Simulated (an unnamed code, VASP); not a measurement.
# Hg4S3O: VASP beside the unnamed code

Contents of INCAR:

```
PREC = Accurate
ENCUT = 520
EDIFF = 1E-6
ISMEAR = -1
SIGMA = 0.02
LREAL = False
LASPH = True
NELM = 60
ALGO = Normal
ISIF = 2
LWAVE = False
LCHARG = False
GGA = PE
NBANDS = 46
```

KPOINTS

```
Automatic mesh
0
Gamma
  4 4 4
```

The input POSCAR:

```
Hg4S3O
1.0
    5.8706436522      0.0000000000      0.0000000000
    0.0000000000      5.8706436522      0.0000000000
    0.0000000000      0.0000000000      5.8706436522
O Hg S
1 4 3
Direct
    0.0000000000      0.0000000000      0.0000000000
    0.7674278143      0.7674278143      0.7674278143
    0.2325721857      0.2325721857      0.7674278143
    0.2325721857      0.7674278143      0.2325721857
    0.7674278143      0.2325721857      0.2325721857
    0.5000000000      0.5000000000      0.0000000000
    0.5000000000      0.0000000000      0.5000000000
    0.0000000000      0.5000000000      0.5000000000
```

Input for the unnamed code:

```yaml
crystal:
  lattice:
    - [5.8706436522, 0.0, 0.0]
    - [0.0, 5.8706436522, 0.0]
    - [0.0, 0.0, 5.8706436522]
  atoms:
    - { symbol: O, position: [0.0, 0.0, 0.0] }
    - { symbol: Hg, position: [0.7674278143, 0.7674278143, 0.7674278143] }
    - { symbol: S, position: [0.5, 0.5, 0.0] }
    - { symbol: Hg, position: [0.2325721857, 0.2325721857, 0.7674278143] }
    - { symbol: S, position: [0.5, 0.0, 0.5] }
    - { symbol: Hg, position: [0.2325721857, 0.7674278143, 0.2325721857] }
    - { symbol: S, position: [0.0, 0.5, 0.5] }
    - { symbol: Hg, position: [0.7674278143, 0.2325721857, 0.2325721857] }
kpoints:
  mp_grid: { grid: [4, 4, 4] }
hamiltonian:
  xc: pbe
scf:
  occupations: { method: fermi_dirac, width: 0.02 }
  n_extra_bands: 6
output:
  forces: true
  stress: true
  eigenvalues: true
```

Alike in both runs: task single point; functional PBE; k mesh 4 × 4 × 4; occupations fermi-dirac, width 0.02 eV; no spin polarisation.

```csv
,VASP,unnamed code
version,VASP 6.6.1,unnamed code
potentials or method,"VASP PAW PBE potentials, release 64 (O, Hg, S)","plane waves, PAW"
plane-wave cutoff (eV),520,420
valence electrons in the cell,72,104
```

The unnamed code gave:

```
pressure (GPa)                     : -1.5
rms of the force components (eV/Å) : 0.005
```

Problem. What did VASP give for the same quantities?

Solution. Pressure (GPa): -1.3; rms of the force components (eV/Å): 0.011.

VASP's potentials hold 72 valence electrons a cell and the unnamed code's 104, so a difference there can come from the potentials and not from the codes.

Neither program's run includes spin-orbit coupling.

Time and hardware:

|  | VASP | unnamed code |
| --- | --- | --- |
| wall time | not given | 4.2 s |
| run on | 1 core | 2 threads |
| processor | AMD EPYC 9R45 (Zen 5) | Arm Neoverse V2 |
| launch command | `mpirun -np 1 vasp_std > vasp.out` | `dft run input.yaml --threads 2 --pin off --max-ram 3686MiB --backend cpu --events-out ev --progress --plain --runs-dir out` |

Each time is that of a single run on a host shared with other jobs, which can slow it. A run may also have computed things that aren't shown. The unnamed code was a development build.
